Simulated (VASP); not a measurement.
Wanted: the native input for a VASP 6.6.1 run.

```yaml
Task: relaxation of cell and atoms
Functional: revPBE
Potentials_or_basis: VASP PAW PBE potentials, release 64 (Cu)
Cutoff: 600 eV
k_mesh: 9 × 9 × 13
Occupations: fermi-dirac, width 0.1 eV
Spin: no spin polarisation
Dipole_correction: no
Further_INCAR_settings: ALGO = Normal; EDIFF = 1e-06; IBRION = 2; EDIFFG = -0.01; NSW = 80; ISIF = 3
```

The structure of Cu lies in POSCAR:

```
Cu
1.0
    4.0562702462      0.0000000000      0.0000000000
   -2.0281351231      3.5128330778      0.0000000000
    0.0000000000      0.0000000000      2.4864936609
Cu
3
Direct
    0.0000000000      0.0000000000      0.0000000000
    0.3333333333      0.6666666667      0.5000000000
    0.6666666667      0.3333333333      0.5000000000
```

This isn't the form of Cu at room conditions, which is fcc.

One way to write it, as run:

INCAR

```
SYSTEM = Cu
  ALGO = Normal
  EDIFF = 1E-6
  EDIFFG = -0.01
  ENCUT = 600
  GGA = RE
  IBRION = 2
  ISIF = 3
  ISMEAR = -1
  LASPH = .TRUE.
  LCHARG = .FALSE.
  LREAL = .FALSE.
  LWAVE = .FALSE.
  NELM = 100
  NSW = 80
  PREC = Accurate
  SIGMA = 0.1
```

KPOINTS

```
k-points
0
G
  9 9 13
  0 0 0
```

Potentials or basis: VASP PAW PBE potentials, release 64 (Cu).

The run is started by

```sh
$ cat potpaw_PBE.64/Cu/POTCAR > POTCAR
$ mpirun -np 1 vasp_std > vasp.out
```

It gave:

```json
{
 "Relaxed volume": "12.57 Å³/atom",
 "Relaxed cell": "a = 4.170 Å, b = 4.170 Å, c = 2.504 Å, α = 90.00°, β = 90.00°, γ = 120.00°",
 "Space group after relaxing (to 0.1 Å)": "P6/mmm (No. 191)",
 "Energy gained by relaxing": "22.1 meV/atom",
 "Ionic steps": "11",
 "Pressure after relaxing": "0.0 GPa",
 "Band gap on the k mesh": "zero (an odd number of electrons rules out a gap without spin polarisation)"
}
```

Caveat: the PAW data sets were made with another functional, which shifts forces and pressure a little.

Wall time 3.7 min on 1 thread of AMD EPYC 9R14 (Zen 4) (shared host), peak memory 0.16 GiB.
